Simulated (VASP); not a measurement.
# Mg4WSe2 (an interface model) in VASP: single point with PBEsol+D4

Aim: the single point of Mg4WSe2 (an interface model) with PBEsol+D4.

All numbers are computed with VASP 6.6.1; they aren't measurements. Logs are shortened: lines on timing, memory, paths and dates and some standing lists are left out, and cuts for length are marked.

### Step 1. The cell of the first run

The cell holds layers of an interface, 7 atoms: a = 3.250 Å, b = 3.250 Å, c = 27.965 Å, α = 90.00°, β = 90.00°, γ = 120.00°.

### Step 2. Single point, PBEsol+D4

Contents of INCAR:

```
SYSTEM = Mg4WSe2
ALGO     = Normal         ! electronic algorithm
DIPOL    = 0.5 0.5 0.514
EDIFF    = 1E-6           ! SCF threshold, eV
ENCUT    = 520            ! plane-wave cutoff, eV
GGA      = PS             ! functional
GGA_COMPAT= .FALSE.      
IDIPOL   = 3            
ISIF     = 2              ! what is computed and relaxed
ISMEAR   = 1              ! smearing method
IVDW     = 13             ! dispersion correction
LASPH    = .TRUE.         ! aspherical terms in the spheres
LCHARG   = .FALSE.        ! write CHGCAR
LDIPOL   = .TRUE.       
LREAL    = .FALSE.        ! projectors in reciprocal space
LWAVE    = .FALSE.        ! write WAVECAR
NBANDS   = 26             ! bands
NELM     = 120            ! most SCF steps
NELMDL   = -8           
PREC     = Accurate       ! precision mode
SIGMA    = 0.1            ! smearing width, eV
```

Contents of KPOINTS:

```
k-points
0
G
  12 12 1
  0 0 0
```

Contents of POSCAR:

```
Mg4WSe2
1.0
    3.2499138488      0.0000000000      0.0000000000
   -1.6249569244      2.8145079532      0.0000000000
    0.0000000000      0.0000000000     27.9650906593
Mg Se W
4 2 1
Direct
    0.3333333333      0.6666666667      0.2503120796
    0.6666666667      0.3333333333      0.3415247857
    0.3333333333      0.6666666667      0.4321238926
    0.6666666667      0.3333333333      0.5228822232
    0.6666666667      0.3333333333      0.6234251038
    0.6666666667      0.3333333333      0.7439324918
    0.0000000000      1.0000000000      0.6838985028
```

Potentials or basis: VASP PAW PBE potentials, release 64 (Mg, Se, W_sv).

On the command line:

```sh
$ cat potpaw_PBE.64/Mg/POTCAR potpaw_PBE.64/Se/POTCAR potpaw_PBE.64/W_sv/POTCAR > POTCAR
$ mpirun -np 1 vasp_std > vasp.out
```

OUTCAR:

```text
SYSTEM = Mg4WSe2
   EDIFF = 1E-6
   ENCUT = 520
   GGA = PS
   ISIF = 2
   ISMEAR = 1
   IVDW = 13
   LASPH = .TRUE.
   LREAL = .FALSE.
   NELM = 120
   NELMDL = -8
   PREC = Accurate

 ion  position               nearest neighbor table
   1  0.333  0.667  0.250-   2 3.17   2 3.17   2 3.17
   2  0.667  0.333  0.342-   3 3.15   3 3.15   3 3.15   1 3.17   1 3.17   1 3.17
   3  0.333  0.667  0.432-   2 3.15   2 3.15   2 3.15   4 3.16   4 3.16   4 3.16
   4  0.667  0.333  0.523-   5 2.81   3 3.16   3 3.16   3 3.16
   5  0.667  0.333  0.623-   7 2.53   7 2.53   7 2.53   4 2.81
   6  0.667  0.333  0.744-   7 2.52   7 2.52   7 2.52
   7  0.000  0.000  0.684-   6 2.52   6 2.52   6 2.52   5 2.53   5 2.53   5 2.53

  LATTYP: Found a hexagonal cell.
 ALAT       =     3.2499138488
 C/A-ratio  =     8.6048713782

  Lattice vectors:

 A1 = (   3.2499138488,   0.0000000000,   0.0000000000)
 A2 = (  -1.6249569244,   2.8145079532,   0.0000000000)
 A3 = (   0.0000000000,   0.0000000000,  27.9650906593)

Analysis of symmetry for initial positions (statically):
=====================================================================
 Subroutine PRICEL returns:
 Original cell was already a primitive cell.

 Routine SETGRP: Setting up the symmetry group for a
 hexagonal supercell.

 Subroutine GETGRP returns: Found  6 space group operations
 (whereof  6 operations were pure point group operations)
 out of a pool of 24 trial point group operations.

The static configuration has the point symmetry C_3v.

Analysis of symmetry for dynamics (positions and initial velocities):
=====================================================================
 Subroutine PRICEL returns:
 Original cell was already a primitive cell.

 Routine SETGRP: Setting up the symmetry group for a
 hexagonal supercell.

 Subroutine GETGRP returns: Found  6 space group operations
 (whereof  6 operations were pure point group operations)
 out of a pool of 24 trial point group operations.

The dynamic configuration has the point symmetry C_3v.

 Subroutine INISYM returns: Found  6 space group operations
 (whereof  6 operations are pure point group operations),
 and found     1 'primitive' translations

----------------------------------------------------------------------------------------

                                     Primitive cell

  volume of cell :     255.7941

  direct lattice vectors                    reciprocal lattice vectors
     3.249913849  0.000000000  0.000000000     0.307700464  0.177650946  0.000000000
    -1.624956924  2.814507953  0.000000000     0.000000000  0.355301892  0.000000000
     0.000000000  0.000000000 27.965090659     0.000000000  0.000000000  0.035758869

  length of vectors
     3.249913849  3.249913849 27.965090659     0.355301892  0.355301892  0.035758869

  position of ions in fractional coordinates (direct lattice)
     0.333333333  0.666666667  0.250312080
     0.666666667  0.333333333  0.341524786
     0.333333333  0.666666667  0.432123893
     0.666666667  0.333333333  0.522882223
     0.666666667  0.333333333  0.623425104
     0.666666667  0.333333333  0.743932492
     0.000000000  0.000000000  0.683898503

  ion indices of the primitive-cell ions
   primitive index   ion index
                 1           1
                 2           2
                 3           3
                 4           4
                 5           5
                 6           6
                 7           7

----------------------------------------------------------------------------------------

 KPOINTS: k-points

Automatic generation of k-mesh.
 Grid dimensions read from file:
 generate k-points for:   12   12    1

 Generating k-lattice:

  Cartesian coordinates                     Fractional coordinates (reciprocal lattice)
     0.025641705  0.014804245  0.000000000     0.083333333  0.000000000  0.000000000
     0.000000000  0.029608491  0.000000000     0.000000000  0.083333333  0.000000000
     0.000000000  0.000000000  0.035758869     0.000000000  0.000000000  1.000000000

  Length of vectors
     0.029608491  0.029608491  0.035758869

  Shift w.r.t. Gamma in fractional coordinates (k-lattice)
     0.000000000  0.000000000  0.000000000

 Subroutine IBZKPT returns following result:
 ===========================================

 Found     19 irreducible k-points:

 Following reciprocal coordinates:
            Coordinates               Weight
  0.000000  0.000000  0.000000      1.000000
  0.083333  0.000000  0.000000      6.000000
  0.166667  0.000000  0.000000      6.000000
  0.250000  0.000000  0.000000      6.000000
  0.333333 -0.000000  0.000000      6.000000
  0.416667 -0.000000  0.000000      6.000000
[... 11 lines left out ...]
  0.333333  0.250000  0.000000     12.000000
  0.333333  0.333333  0.000000      2.000000
   k-points           NKPTS =     19   k-points in BZ     NKDIM =     19   number of bands    NBANDS=     26
   number of dos      NEDOS =    301   number of ions     NIONS =      7
   total plane-waves  NPLWV = 120960
   dimension x,y,z NGX =    24 NGY =   24 NGZ =  210
   dimension x,y,z NGXF=    48 NGYF=   48 NGZF=  420
   ions per type =               4   2   1
   NGX,Y,Z   is equivalent  to a cutoff of  12.28, 12.28, 12.48 a.u.
   NGXF,Y,Z  is equivalent  to a cutoff of  24.55, 24.55, 24.97 a.u.
 SYSTEM =  Mg4WSe2
   PREC   = accura    normal or accurate (medium, high low for compatibility)
   ISTART =      0    job   : 0-new  1-cont  2-samecut
   ICHARG =      2    charge: 1-file 2-atom 10-const
   ISPIN  =      1    spin polarized calculation?
   LNONCOLLINEAR =      F non collinear calculations
   LSORBIT =      F    spin-orbit coupling
   LASPH  =      T    aspherical Exc in radial PAW
   ENCUT  =  520.0 eV  38.22 Ry    6.18 a.u.   6.04  6.04 52.00*2*pi/ulx,y,z
   NELM   =    120;   NELMIN=  2; NELMDL= -8     # of ELM steps
   EDIFF  = 0.1E-05   stopping-criterion for ELM
   LREAL  =      F    real-space projection
   EDIFFG = 0.1E-04   stopping-criterion for IOM
   NSW    =      0    number of steps for IOM
   IBRION =     -1    ionic relax: 0-MD 1-quasi-New 2-CG
   NFREE  =      0    steps in history (QN), initial steepest desc. (CG)
   ISIF   =      2    stress and relaxation
   ISYM   =      2    0-nonsym 1-usesym 2-fastsym
   POTIM  = 0.5000    time-step for ionic-motion
   TEBEG  =    0.0;   TEEND  =   0.0 temperature during run
   PSTRESS=    0.0 pullay stress
   NELECT =      34.0000    total number of electrons
   NUPDOWN=      -1.0000    fix difference up-down
   EMIN   =  10.00;   EMAX   =-10.00  energy-range for DOS
   EFERMI =   0.00;   METHOD = LEGACY
   ISMEAR =     1;   SIGMA  =   0.10  broadening in eV -4-tet -1-fermi 0-gaus
   EFERMI_NEDOS =   21; number of points for ismear=-14 and -15
   IALGO  =     38    algorithm
   IMIX   =      4    mixing-type and parameters
     AMIX     =   0.40;   BMIX     =  1.00
     AMIX_MAG =   1.60;   BMIX_MAG =  1.00
  volume/ion in A,a.u.               =      36.54       246.60
  Fermi-wavevector in a.u.,A,eV,Ry     =   0.835483  1.578834  9.497300  0.698032
  Thomas-Fermi vector in A             =   1.949049
   LORBIT       =      0    0 simple, 1 ext, 2 COOP (PROOUT), +10 PAW based schemes
   GGA     = PS    functional components
   LHFCALC =     F    Hartree Fock is set to
   AEXX    =    0.0000 exact exchange contribution
   IVDW    =    13    specifies the selected vdW correction
   LEPSILON=     F    determine dielectric tensor
   LRPA    =     F    only Hartree local field effects (RPA)
 non-spin polarized calculation
 Methfessel and Paxton  Order N= 1 SIGMA  =   0.10
  energy-cutoff  :      520.00
  volume of cell :      255.79
 maximum number of plane-waves:      6984
   NGX = 13   NGY = 13   NGZ =103

 dipolmoment           0.000000      0.000000     -0.006121 electrons x Angstroem

 number of electron      34.0000002 magnetization

 dipolmoment           0.000000      0.000000      0.009485 electrons x Angstroem

 Free energy of the ion-electron system (eV)
  ---------------------------------------------------
  ext. energy  EPLUGINS =         0.00000000
  ---------------------------------------------------
  free energy    TOTEN  =       -29.52847965 eV

  energy without entropy =      -29.51909864  energy(sigma->0) =      -29.52535265

 E-fermi :   1.1278     XC(G=0):  -6.1363

 val. band max:        1.1213903516   @ k =   0.0833   0.0833   0.0000
 cond. band min:       1.1378046544   @ k =   0.3333   0.2500   0.0000
 fundamental gap:      0.0164143028
 Fermi energy:         1.1277918500

 k-point     1 :       0.0000    0.0000    0.0000
  band No.  band energies     occupation
      1     -74.0294      2.00000
      2     -38.3211      2.00000
      3     -38.1404      2.00000
      4     -38.1404      2.00000
      5     -15.2088      2.00000
      6     -13.9416      2.00000
[... 18 lines left out ...]
     25       4.8984      0.00000
     26       5.1827      0.00000

 k-point     2 :       0.0833    0.0000    0.0000
  band No.  band energies     occupation
      1     -74.0286      2.00000
      2     -38.3176      2.00000
      3     -38.1586      2.00000
      4     -38.1446      2.00000
      5     -15.0992      2.00000
      6     -13.8830      2.00000
[... 18 lines left out ...]
     25       5.0379      0.00000
     26       5.5270      0.00000

 k-point     3 :       0.1667    0.0000    0.0000
  band No.  band energies     occupation
      1     -74.0263      2.00000
      2     -38.3080      2.00000
      3     -38.2082      2.00000
      4     -38.1562      2.00000
      5     -14.7846      2.00000
      6     -13.7146      2.00000
[... 427 lines left out ...]
 k-point    18 :       0.3333    0.2500    0.0000
  band No.  band energies     occupation
      1     -74.0158      2.00000
      2     -38.3611      2.00000
      3     -38.2809      2.00000
      4     -38.2639      2.00000
      5     -12.9155      2.00000
      6     -12.6414      2.00000
[... 18 lines left out ...]
     25       3.7252      0.00000
     26       4.4022      0.00000

 k-point    19 :       0.3333    0.3333    0.0000
  band No.  band energies     occupation
      1     -74.0154      2.00000
      2     -38.3400      2.00000
      3     -38.3131      2.00000
      4     -38.2621      2.00000
      5     -12.8336      2.00000
      6     -12.5714      2.00000
[... 18 lines left out ...]
     25       3.5973      0.00000
     26       4.0980      0.00000

------------------------ aborting loop because EDIFF is reached ----------------------------------------

 vacuum level on the upper side and lower side of the slab       (xc-potential included)        -0.162        -0.375

  DFT-D4 for vdW energy calculation

  Edisp (eV):   -1.01107

  FORCE on cell =-STRESS in cart. coord.  units (eV):
  Direction    XX          YY          ZZ          XY          YZ          ZX
  --------------------------------------------------------------------------------------
  -------------------------------------------------------------------------------------
  Total      -1.45729    -1.45729     0.11068    -0.00000    -0.00000     0.00000
  in kB      -9.12780    -9.12780     0.69325    -0.00000    -0.00000     0.00000
  external pressure =       -5.85 kB  Pullay stress =        0.00 kB

 VOLUME and BASIS-vectors are now :
 -----------------------------------------------------------------------------
  energy-cutoff  :      520.00
  volume of cell :      255.79
      direct lattice vectors                 reciprocal lattice vectors
     3.249913849  0.000000000  0.000000000     0.307700464  0.177650946  0.000000000
    -1.624956924  2.814507953  0.000000000     0.000000000  0.355301892  0.000000000
     0.000000000  0.000000000 27.965090659     0.000000000  0.000000000  0.035758869

 POSITION                                       TOTAL-FORCE (eV/Angst)
 -----------------------------------------------------------------------------------
     -0.00000      1.87634      7.00000         0.000000      0.000000      0.002807
      1.62496      0.93817      9.55077         0.000000      0.000000      0.007118
     -0.00000      1.87634     12.08438         0.000000      0.000000     -0.003156
      1.62496      0.93817     14.62245         0.000000      0.000000     -0.004080
      1.62496      0.93817     17.43414        -0.000000     -0.000000     -0.060578
      1.62496      0.93817     20.80414         0.000000      0.000000      0.060105
      0.00000      0.00000     19.12528        -0.000000      0.000000     -0.002217
 -----------------------------------------------------------------------------------
    total drift:                               -0.000000      0.000000     -0.000095

  FREE ENERGIE OF THE ION-ELECTRON SYSTEM (eV)
  ---------------------------------------------------
  free  energy   TOTEN  =       -30.5395469042 eV

  energy  without entropy=      -30.5301658993  energy(sigma->0) =      -30.53641990

 vacuum level on the upper side and lower side of the slab         4.847         4.616
```

Wall time 6.3 min (1 thread of Intel Xeon 8481C, shared host); peak memory 0.43 GiB.

What came out:

| Quantity | Value |
| --- | --- |
| Free energy | -30.5395 eV |
| Largest force | 0.061 eV/Å |
| Band gap on the k mesh | zero (bands 17 and 18 overlap by 0.40 eV) |
| Dispersion energy per atom | -0.144 eV |

Forces in eV/Å, atoms in the order of the input:
```
Mg   0.000  0.000  0.003
Mg   0.000  0.000  0.007
Mg   0.000  0.000 -0.003
Mg   0.000  0.000 -0.004
Se   0.000  0.000 -0.061
Se   0.000  0.000  0.060
W    0.000  0.000 -0.002
```

Caveat: the PAW data sets were made with another functional, which shifts forces and pressure a little; spin-orbit coupling is left out, which moves the levels of the heavy elements.
